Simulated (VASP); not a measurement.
**NaB18N18 (a cell with a defect): single point with PBE**

System: NaB18N18 (a cell with a defect).

```
B N Na
1.0
     7.46503    0.00000    0.00000
    -3.73252    6.46491    0.00000
     0.00000    0.00000    6.49548
B N Na
18 18 1
Direct
  0.00073 0.16176 0.23346
  0.33331 0.16128 0.75131
  0.00224 0.49523 0.24774
  0.33482 0.49475 0.76594
  0.00066 0.82683 0.23522
  0.33490 0.82969 0.76347
  0.33568 0.16186 0.23904
  0.66493 0.15966 0.76372
  0.33555 0.49649 0.23336
  0.66508 0.49443 0.76404
  0.33562 0.82706 0.23645
  0.66688 0.82817 0.86623
  0.67049 0.16212 0.23551
  0.99998 0.16000 0.76562
  0.67057 0.49685 0.23477
  0.99988 0.49464 0.75989
  0.66866 0.82858 0.13301
  0.99997 0.82946 0.76277
  0.22282 0.27213 0.75413
  0.11308 0.05101 0.23603
  0.22248 0.60554 0.76290
  0.11273 0.38441 0.24507
  0.22276 0.93886 0.74895
  0.11280 0.71769 0.25004
  0.55575 0.27169 0.75003
  0.44636 0.05118 0.23810
  0.55489 0.60304 0.77993
  0.44634 0.38428 0.23564
  0.55458 0.93991 0.77974
  0.44393 0.71640 0.22011
  0.88919 0.27221 0.76291
  0.78064 0.05348 0.22003
  0.88923 0.60536 0.76123
  0.77979 0.38489 0.24893
  0.89162 0.94013 0.77908
  0.78096 0.71664 0.21861
  0.66773 0.82750 0.49956
```

```
Program             : VASP 6.6.1
Task                : single point
Functional          : PBE
Potentials or basis : VASP PAW PBE potentials, release 64 (B, N, Na_pv)
Cutoff              : 520 eV
k mesh              : 1 × 1 × 1, shifted
Occupations         : gaussian, width 0.01 eV
Spin                : no spin polarisation
```

```json
{
 "Largest force": "0.307 eV/Å"
}
```

Forces on the atoms (eV/Å):
```
B   -0.182  0.093  0.023
B    0.183 -0.103 -0.008
B   -0.191  0.119  0.010
B    0.174 -0.086 -0.025
B   -0.192  0.130 -0.016
B    0.187 -0.126  0.021
B   -0.200  0.076 -0.001
B    0.220 -0.111  0.027
B   -0.208  0.078  0.028
B    0.165 -0.110 -0.036
B   -0.179  0.048 -0.012
B    0.099 -0.044  0.015
B   -0.171  0.111  0.032
B    0.203 -0.069 -0.034
B   -0.211  0.123 -0.022
B    0.198 -0.076 -0.001
B   -0.104  0.052 -0.027
B    0.171 -0.045  0.013
N   -0.221  0.088 -0.063
N    0.164 -0.059  0.016
N   -0.157  0.050 -0.013
N    0.229 -0.095  0.064
N   -0.253  0.108  0.037
N    0.255 -0.119 -0.040
N   -0.238  0.183  0.024
N    0.165 -0.095 -0.018
N   -0.192  0.067  0.034
N    0.155 -0.089  0.027
N   -0.094  0.072 -0.044
N    0.082 -0.062 -0.025
N   -0.157  0.091 -0.014
N    0.199 -0.076 -0.049
N   -0.171  0.091  0.013
N    0.242 -0.187 -0.023
N   -0.080  0.053  0.026
N    0.110 -0.084  0.062
Na  -0.002  0.005  0.003
```

Levels at points of the mesh, in eV from the Fermi level:
```tsv
k point	band 73	band 74	band 75	band 76	band 77	band 78	band 79	band 80
(0.25, 0.25, 0.25)	-2.60	-2.55	-2.48	-0.11	2.17	2.38	2.81	3.34
```

Wall time 8.4 min on 1 thread of Intel Xeon 8481C, on a shared host, peak memory 0.45 GiB.

Caveat: the cell carries a net charge on a neutralising background, which shifts energy and pressure; the cell is charged against a uniform background, so pressure and absolute levels hang on convention.
